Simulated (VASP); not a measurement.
A run of VASP 6.6.1 is set up as follows.

Contents of INCAR:

```
SYSTEM = Sn
PREC = Accurate
ENCUT = 600
EDIFF = 1E-7
ISMEAR = -1
SIGMA = 0.05
LREAL = .FALSE.
LASPH = .TRUE.
NELM = 60
ALGO = Fast
ISIF = 3
LWAVE = .FALSE.
LCHARG = .FALSE.
GGA = PS
IVDW = 12
IBRION = 2
NSW = 60
EDIFFG = -0.01
```

File KPOINTS:

```
Automatic mesh
0
G
  11 11 11
  0 0 0
```

File POSCAR:

```
Sn
1.0
   -1.7265390000      1.7755470000      2.3383420000
    1.7265390000     -1.7755470000      2.3383420000
    1.7265390000      1.7755470000     -2.3383420000
Sn
1
Direct
    0.0000000000      0.0000000000      0.0000000000
```

Potentials or basis: VASP PAW PBE potentials, release 64 (Sn_d).

Command:

```sh
$ cat potpaw_PBE.64/Sn_d/POTCAR > POTCAR
$ mpirun -np 1 vasp_std > vasp.out
```

What does it give for the relaxed cell?

a = 3.280 Å, b = 3.280 Å, c = 3.280 Å, α = 118.73°, β = 118.72°, γ = 92.23°.

What does it give for the dispersion energy per atom?

-0.418 eV.

Estimate the relaxed volume.

25.40 Å³/atom.

Predict the band gap on the k mesh.

zero (bands 7 and 8 overlap by 10.28 eV).

Step by step:
| step | energy change (eV) | largest force (eV/Å) | pressure (GPa) | volume (Å³) |
| --- | --- | --- | --- | --- |
| 1 | 0.0000 | 0.0000 | -5.78 | 28.67 |
| 2 | -0.0626 | 0.0000 | 2.08 | 24.59 |
| 3 | -0.0673 | 0.0000 | 0.11 | 25.35 |
| 4 | -0.0673 | 0.0000 | -0.03 | 25.42 |
| 5 | -0.0682 | 0.0000 | -0.06 | 25.42 |
| 6 | -0.0683 | 0.0000 | -0.08 | 25.43 |
| 7 | -0.0683 | 0.0000 | -0.10 | 25.43 |
| 8 | -0.0684 | 0.0000 | 0.00 | 25.37 |
| 9 | -0.0684 | 0.0000 | 0.13 | 25.32 |
| 10 | -0.0684 | 0.0000 | 0.16 | 25.34 |
| 11 | -0.0684 | 0.0000 | 0.10 | 25.36 |
| 12 | -0.0684 | 0.0000 | 0.08 | 25.36 |
| 13 | -0.0685 | 0.0000 | 0.05 | 25.37 |
| 14 | -0.0685 | 0.0000 | 0.04 | 25.37 |
| 15 | -0.0685 | 0.0000 | 0.02 | 25.40 |

Caveat: the PAW data sets were made with another functional, which shifts forces and pressure a little; spin-orbit coupling is left out, which moves the levels of the heavy elements.

Run time: the PBEsol+D3(BJ) cell relaxation behind this took 9.6 min of wall time on one MPI rank of Intel Xeon Platinum 8259CL (Skylake/Cascade Lake). The host was shared with other jobs.
